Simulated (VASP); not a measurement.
# InAs in VASP: notebook

The runs below take InAs through single point, with PBE+D3(BJ).

Everything below comes from runs of VASP 6.6.1. Logs are shortened: lines on timing, memory, paths and dates and some standing lists are left out, and cuts for length are marked.

## 1. The cell of the first run

The cell holds a slab with vacuum, 4 atoms: a = 4.335 Å, b = 4.335 Å, c = 18.839 Å, α = 90.00°, β = 90.00°, γ = 120.00°.

## 2. Single point, PBE+D3(BJ) (layers slid over each other)

INCAR

```
ALGO = Normal ; DIPOL = 0.5 0.5 0.380
EDIFF = 1E-6 ; ENCUT = 400
GGA = PE ; GGA_COMPAT = F
IDIPOL = 3 ; ISIF = 2
ISMEAR = 0 ; IVDW = 12
LASPH = T ; LCHARG = F
LDIPOL = T ; LREAL = F
LWAVE = F ; NBANDS = 26
NELM = 120 ; NELMDL = -8
PREC = Accurate ; SIGMA = 0.05
```

KPOINTS

```
k-points
0
Gamma
  6 6 1
```

POSCAR

```
InAs
1.0
    4.3353547912      0.0000000000      0.0000000000
   -2.1676773956      3.7545273836      0.0000000000
    0.0000000000      0.0000000000     18.8390652132
In As
2 2
Direct
    0.3333333333      0.6666666667      0.2744049425
    1.5555555556     -0.5555555556      0.5201460424
    0.6666666667      0.3333333333      0.2388653550
    1.2222222222     -0.2222222222      0.4846064549
```

Potentials or basis: VASP PAW PBE potentials, release 64 (In_d, As).

On the command line:

```console
cat potpaw_PBE.64/In_d/POTCAR potpaw_PBE.64/As/POTCAR > POTCAR
mpirun -np 1 vasp_std > vasp.out
```

OUTCAR:

```text
EDIFF = 1E-6
   ENCUT = 400
   GGA = PE
   ISIF = 2
   ISMEAR = 0
   IVDW = 12
   LASPH = T
   LREAL = F
   NELM = 120
   NELMDL = -8
   PREC = Accurate
 IVDW          = 12

 ion  position               nearest neighbor table
   1  0.333  0.667  0.274-   3 2.59   3 2.59   3 2.59
   2  0.556  0.444  0.520-   4 2.59   4 2.59   4 2.59
   3  0.667  0.333  0.239-   1 2.59   1 2.59   1 2.59
   4  0.222  0.778  0.485-   2 2.59   2 2.59   2 2.59

  LATTYP: Found a hexagonal cell.
 ALAT       =     4.3353547912
 C/A-ratio  =     4.3454494777

  Lattice vectors:

 A1 = (   4.3353547912,   0.0000000000,   0.0000000000)
 A2 = (  -2.1676773956,   3.7545273836,   0.0000000000)
 A3 = (   0.0000000000,   0.0000000000,  18.8390652132)

Analysis of symmetry for initial positions (statically):
=====================================================================
 Subroutine PRICEL returns:
 Original cell was already a primitive cell.

 Routine SETGRP: Setting up the symmetry group for a
 hexagonal supercell.

 Subroutine GETGRP returns: Found  2 space group operations
 (whereof  2 operations were pure point group operations)
 out of a pool of 24 trial point group operations.

The static configuration has the point symmetry C_1h.

Analysis of symmetry for dynamics (positions and initial velocities):
=====================================================================
 Subroutine PRICEL returns:
 Original cell was already a primitive cell.

 Routine SETGRP: Setting up the symmetry group for a
 hexagonal supercell.

 Subroutine GETGRP returns: Found  2 space group operations
 (whereof  2 operations were pure point group operations)
 out of a pool of 24 trial point group operations.

The dynamic configuration has the point symmetry C_1h.

 Subroutine INISYM returns: Found  2 space group operations
 (whereof  2 operations are pure point group operations),
 and found     1 'primitive' translations

----------------------------------------------------------------------------------------

                                     Primitive cell

  volume of cell :     306.6474

  direct lattice vectors                    reciprocal lattice vectors
     4.335354791  0.000000000  0.000000000     0.230661629  0.133172554  0.000000000
    -2.167677396  3.754527384  0.000000000     0.000000000  0.266345108  0.000000000
     0.000000000  0.000000000 18.839065213     0.000000000  0.000000000  0.053081190

[... 79 lines left out ...]
   IBRION =     -1    ionic relax: 0-MD 1-quasi-New 2-CG
   NFREE  =      0    steps in history (QN), initial steepest desc. (CG)
   ISIF   =      2    stress and relaxation
   ISYM   =      2    0-nonsym 1-usesym 2-fastsym
   POTIM  = 0.5000    time-step for ionic-motion
   TEBEG  =    0.0;   TEEND  =   0.0 temperature during run
   PSTRESS=    0.0 pullay stress
   NELECT =      36.0000    total number of electrons
   NUPDOWN=      -1.0000    fix difference up-down
   EMIN   =  10.00;   EMAX   =-10.00  energy-range for DOS
   EFERMI =   0.00;   METHOD = LEGACY
   ISMEAR =     0;   SIGMA  =   0.05  broadening in eV -4-tet -1-fermi 0-gaus
   EFERMI_NEDOS =   21; number of points for ismear=-14 and -15
   IALGO  =     38    algorithm
   IMIX   =      4    mixing-type and parameters
     AMIX     =   0.40;   BMIX     =  1.00
     AMIX_MAG =   1.60;   BMIX_MAG =  1.00
  volume/ion in A,a.u.               =      76.66       517.34
  Fermi-wavevector in a.u.,A,eV,Ry     =   0.801609  1.514821  8.742790  0.642577
  Thomas-Fermi vector in A             =   1.909129
   LORBIT       =      0    0 simple, 1 ext, 2 COOP (PROOUT), +10 PAW based schemes
   GGA     = PE    functional components
   LHFCALC =     F    Hartree Fock is set to
   AEXX    =    0.0000 exact exchange contribution
   IVDW    =    12    specifies the selected vdW correction
   LEPSILON=     F    determine dielectric tensor
   LRPA    =     F    only Hartree local field effects (RPA)
 non-spin polarized calculation
 Gauss-broadening in eV      SIGMA  =   0.05
  energy-cutoff  :      400.00
  volume of cell :      306.65
 maximum number of plane-waves:      5613
   NGX = 15   NGY = 15   NGZ = 61

 number of electron      36.0000004 magnetization

 dipolmoment           0.000000      0.000000     -0.166868 electrons x Angstroem

 Free energy of the ion-electron system (eV)
  ---------------------------------------------------
  ext. energy  EPLUGINS =         0.00000000
  ---------------------------------------------------
  free energy    TOTEN  =       -13.86765428 eV

  energy without entropy =      -13.86609410  energy(sigma->0) =      -13.86687419

 E-fermi :  -1.2849     XC(G=0):  -4.1907

 val. band max:       -1.3213725211   @ k =   0.0000   0.0000   0.0000
 cond. band min:      -1.2642981538   @ k =   0.0000   0.0000   0.0000
 fundamental gap:      0.0570743673
 Fermi energy:        -1.2848680638

 k-point     1 :       0.0000    0.0000    0.0000
  band No.  band energies     occupation
      1     -16.2673      2.00000
      2     -16.1538      2.00000
      3     -16.1534      2.00000
      4     -16.0685      2.00000
      5     -16.0673      2.00000
      6     -15.4063      2.00000
[... 366 lines left out ...]
     25       4.4391      0.00000
     26       4.8012      0.00000

------------------------ aborting loop because EDIFF is reached ----------------------------------------

 vacuum level on the upper side and lower side of the slab       (xc-potential included)        -0.909         0.888

 Edisp (eV)   -0.70655

 E8    (eV) :    -0.3354

  FORCE on cell =-STRESS in cart. coord.  units (eV):
  Direction    XX          YY          ZZ          XY          YZ          ZX
  --------------------------------------------------------------------------------------
  -------------------------------------------------------------------------------------
  Total       0.02651     0.09521    -0.81480     0.05950    -0.05556     0.09624
  in kB       0.13852     0.49747    -4.25718     0.31086    -0.29031     0.50283
  external pressure =       -1.21 kB  Pullay stress =        0.00 kB

 VOLUME and BASIS-vectors are now :
 -----------------------------------------------------------------------------
  energy-cutoff  :      400.00
  volume of cell :      306.65
      direct lattice vectors                 reciprocal lattice vectors
     4.335354791  0.000000000  0.000000000     0.230661629  0.133172554  0.000000000
    -2.167677396  3.754527384  0.000000000     0.000000000  0.266345108  0.000000000
     0.000000000  0.000000000 18.839065213     0.000000000  0.000000000  0.053081190

 POSITION                                       TOTAL-FORCE (eV/Angst)
 -----------------------------------------------------------------------------------
     -0.00000      2.50302      5.16953        -0.025084      0.014482      0.214530
      1.44512      1.66868      9.79907         0.008533     -0.004926     -0.081422
      2.16768      1.25151      4.50000         0.001963     -0.001133     -0.029054
     -0.72256      2.92019      9.12953         0.014588     -0.008423     -0.104053
 -----------------------------------------------------------------------------------
    total drift:                               -0.000440      0.000254     -0.001044

  FREE ENERGIE OF THE ION-ELECTRON SYSTEM (eV)
  ---------------------------------------------------
  free  energy   TOTEN  =       -14.5742038943 eV

  energy  without entropy=      -14.5726437075  energy(sigma->0) =      -14.57342380

 vacuum level on the upper side and lower side of the slab         2.264         4.151
```

stdout:

```text
POSCAR found type information on POSCAR InAs
 POSCAR found :  2 types and       4 ions
 scaLAPACK will be used
 LDA part: xc-table for (Slater+PW92), standard interpolation
 POSCAR, INCAR and KPOINTS ok, starting setup
 FFT: planning ... GRIDC
 FFT: planning ... GRID_SOFT
 FFT: planning ... GRID
 WAVECAR not read
 entering main loop
```

It took 2.3 min on 1 thread of Intel Xeon 8481C, shared host; peak memory 0.33 GiB.

What came out:

```
Free energy                : -14.5742 eV
Largest force              : 0.216 eV/Å
Band gap on the k mesh     : 0.06 eV
Dispersion energy per atom : -0.177 eV
```

Forces in eV/Å, atoms in the order of the input:
```
In  -0.025  0.014  0.215
In   0.009 -0.005 -0.081
As   0.002 -0.001 -0.029
As   0.015 -0.008 -0.104
```

Levels at points of the mesh, in eV from the valence-band top:
```csv
k point,band 16,band 17,band 18,band 19,band 20,band 21
"(0.00, 0.00, 0.00)",-0.87,0.00,0.00,0.06,0.85,2.28
"(0.50, 0.00, 0.00)",-1.46,-1.23,-0.44,0.77,1.70,1.99
"(0.50, 0.50, 0.00)",-1.48,-1.24,-0.38,0.67,1.80,1.96
```

Caveat: the cell differs from its parent crystal (layers slid over each other); semilocal functionals underestimate gaps, and a narrow one can read as zero; spin-orbit coupling is left out, which moves the levels of the heavy elements.

## 3. Single point, PBE+D3(BJ) (layers slid over each other)

INCAR

```
ALGO = Normal ; DIPOL = 0.5 0.5 0.380
EDIFF = 1E-6 ; ENCUT = 400
GGA = PE ; GGA_COMPAT = False
IDIPOL = 3 ; ISIF = 2
ISMEAR = 0 ; IVDW = 12
LASPH = True ; LCHARG = True
LDIPOL = True ; LELF = True
LREAL = False ; LVACPOTAV = True
LVHAR = True ; LWAVE = False
NBANDS = 26 ; NELM = 120
NELMDL = -8 ; PREC = Accurate
SIGMA = 0.05
```

KPOINTS is that of step 2.

POSCAR

```
InAs
1.0
    4.3353547912      0.0000000000      0.0000000000
   -2.1676773956      3.7545273836      0.0000000000
    0.0000000000      0.0000000000     18.8390652132
In As
2 2
Direct
    0.3333333333      0.6666666667      0.2744049425
    1.4444444444     -0.4444444444      0.5201460424
    0.6666666667      0.3333333333      0.2388653550
    1.1111111111     -0.1111111111      0.4846064549
```

Potentials or basis: VASP PAW PBE potentials, release 64 (In_d, As).

On the command line:

```console
cat potpaw_PBE.64/In_d/POTCAR potpaw_PBE.64/As/POTCAR > POTCAR
mpirun -np 1 vasp_std > vasp.out
```

OUTCAR:

```text
EDIFF = 1E-6
   ENCUT = 400
   GGA = PE
   ISIF = 2
   ISMEAR = 0
   IVDW = 12
   LASPH = True
   LREAL = False
   NELM = 120
   NELMDL = -8
   PREC = Accurate
 IVDW          = 12

 ion  position               nearest neighbor table
   1  0.333  0.667  0.274-   3 2.59   3 2.59   3 2.59
   2  0.444  0.556  0.520-   4 2.59   4 2.59   4 2.59
   3  0.667  0.333  0.239-   1 2.59   1 2.59   1 2.59
   4  0.111  0.889  0.485-   2 2.59   2 2.59   2 2.59

  LATTYP: Found a hexagonal cell.
[... 569 lines left out ...]
  --------------------------------------------------------------------------------------
  -------------------------------------------------------------------------------------
  Total      -0.07488    -0.00354    -0.66511     0.06177    -0.03700     0.06408
  in kB      -0.39121    -0.01852    -3.47507     0.32276    -0.19330     0.33481
  external pressure =       -1.29 kB  Pullay stress =        0.00 kB

 VOLUME and BASIS-vectors are now :
 -----------------------------------------------------------------------------
  energy-cutoff  :      400.00
  volume of cell :      306.65
      direct lattice vectors                 reciprocal lattice vectors
     4.335354791  0.000000000  0.000000000     0.230661629  0.133172554  0.000000000
    -2.167677396  3.754527384  0.000000000     0.000000000  0.266345108  0.000000000
     0.000000000  0.000000000 18.839065213     0.000000000  0.000000000  0.053081190

 POSITION                                       TOTAL-FORCE (eV/Angst)
 -----------------------------------------------------------------------------------
     -0.00000      2.50302      5.16953        -0.026998      0.015587      0.153253
      0.72256      2.08585      9.79907         0.014413     -0.008321     -0.028243
      2.16768      1.25151      4.50000         0.011145     -0.006435     -0.001281
     -1.44512      3.33736      9.12953         0.001440     -0.000831     -0.123730
 -----------------------------------------------------------------------------------
    total drift:                                0.000172     -0.000099     -0.001098

  FREE ENERGIE OF THE ION-ELECTRON SYSTEM (eV)
  ---------------------------------------------------
  free  energy   TOTEN  =       -14.5532912882 eV

  energy  without entropy=      -14.5524988298  energy(sigma->0) =      -14.55289506

 vacuum level on the upper side and lower side of the slab         2.371         4.111
```

Wall time 2.3 min (1 thread of Intel Xeon 8481C, shared host); peak memory 0.34 GiB.

What came out:

```
Free energy                : -14.5533 eV
Largest force              : 0.156 eV/Å
Band gap on the k mesh     : 0.10 eV
Dispersion energy per atom : -0.177 eV
```

Forces in eV/Å, atoms in the order of the input:
```
In  -0.027  0.016  0.153
In   0.014 -0.008 -0.028
As   0.011 -0.006 -0.001
As   0.001 -0.001 -0.124
```

Caveat: the cell differs from its parent crystal (layers slid over each other); semilocal functionals underestimate gaps, and a narrow one can read as zero; spin-orbit coupling is left out, which moves the levels of the heavy elements.

(Continued in part 2 of 2.)
